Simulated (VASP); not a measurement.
Here is a VASP 6.6.1 calculation.

The input INCAR:

```
SYSTEM = MoS2
PREC = Accurate
ENCUT = 520
EDIFF = 1E-7
ISMEAR = 0
SIGMA = 0.15
LREAL = .False.
LASPH = .True.
NELM = 100
ALGO = Fast
ISIF = 2
LWAVE = .False.
LCHARG = .True.
GGA = PE
IVDW = 12
LELF = .True.
LVHAR = .True.
NBANDS = 49
```

Contents of KPOINTS:

```
Automatic mesh
0
Gamma
  14 14 3
  0 0 0
```

POSCAR

```
MoS2
1.0
   -1.5671157456     -2.7143240927      0.0000000000
    1.5671157456     -2.7143240927      0.0000000000
    0.0000000000     -3.1667114415     18.5649660373
Mo S
3 6
Direct
    0.5322085610      0.5322085610      0.8019281811
    0.2397675610      0.2397675610      0.1603984668
    0.3859880610      0.3859880610      0.4811633240
    0.6689672083      0.6689672083      0.5674847857
   -0.1848122917     -0.1848122917      0.8882496429
    0.5227467083      0.5227467083      0.2467199285
    0.9567884137      0.9567884137      0.0740770051
    0.1030089137      0.1030089137      0.3948418623
    0.2492294137      0.2492294137      0.7156067194
```

Potentials or basis: VASP PAW PBE potentials, release 64 (Mo_sv, S).

Launch:

```bash
$ cat potpaw_PBE.64/Mo_sv/POTCAR potpaw_PBE.64/S/POTCAR > POTCAR
$ mpirun -np 1 vasp_std > vasp.out
```

Task: Predict the largest force.

Result: 0.095 eV/Å.

Task: What does it give for the pressure?

Result: -0.2 GPa.

Task: Predict the dispersion energy per atom.

Result: -0.434 eV.

Task: What does it give for the band gap on the k mesh?

Result: Zero (bands 39 and 40 overlap by 0.45 eV).

Stress tensor (GPa, compression positive):
```
-0.06  0.00  0.00
 0.00  0.00 -0.06
 0.00 -0.06 -0.55
```

Caveat: the cell differs from its parent crystal (the part above a cut slid along it).

The PBE+D3(BJ) single point behind this (9 atoms in its input) took 31 min (wall time) on one MPI rank of virtual AMD Turin. The host was shared with other jobs, which can slow a run.
